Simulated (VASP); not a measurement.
ZnF2, 6 atoms in the cell. Symmetry: P4_2/mnm, No. 136, tetragonal system. The conventional cell has a = 4.705 Å, b = 4.705 Å, c = 3.134 Å, α = 90.00°, β = 90.00°, γ = 90.00°. Zn (site symmetry mmm) has 6 F at 2.01 to 2.05 Å within 2.7 Å. Within 2.7 Å of F (site symmetry m2m) lie 3 Zn at 2.01 to 2.05 Å and 1 F at 2.63 Å. 

```yaml
Program: VASP 6.6.1
Task: relaxation of cell and atoms
Functional: r2SCAN
Potentials_or_basis: VASP PAW PBE potentials, release 64 (Zn, F)
Cutoff: 660 eV
k_mesh: 6 × 6 × 8
Occupations: fermi-dirac, width 0.1 eV
Spin: no spin polarisation
Dipole_correction: no
Further_INCAR_settings: ALGO = Normal; EDIFF = 1e-07; IBRION = 2; EDIFFG = -0.002; NSW = 100; ISIF = 3
```

Potentials or basis: VASP PAW PBE potentials, release 64 (Zn, F).

Command:

```console
$ cat potpaw_PBE.64/Zn/POTCAR potpaw_PBE.64/F/POTCAR > POTCAR
$ cp INCAR.step1 INCAR
$ mpirun -np 1 vasp_std > vasp.out
$ cp INCAR.step2 INCAR
$ mpirun -np 1 vasp_std > vasp.out
```

Hardware: 1 thread of AMD EPYC 9R45 96-Core Processor (Zen 5) (shared host).

Problem. Estimate the wall time of this run.

Solution. Wall time 33 min on 1 thread of AMD EPYC 9R45 96-Core Processor (Zen 5), on a shared host, peak memory 0.27 GiB. Counts: k points 50, ion steps 7.
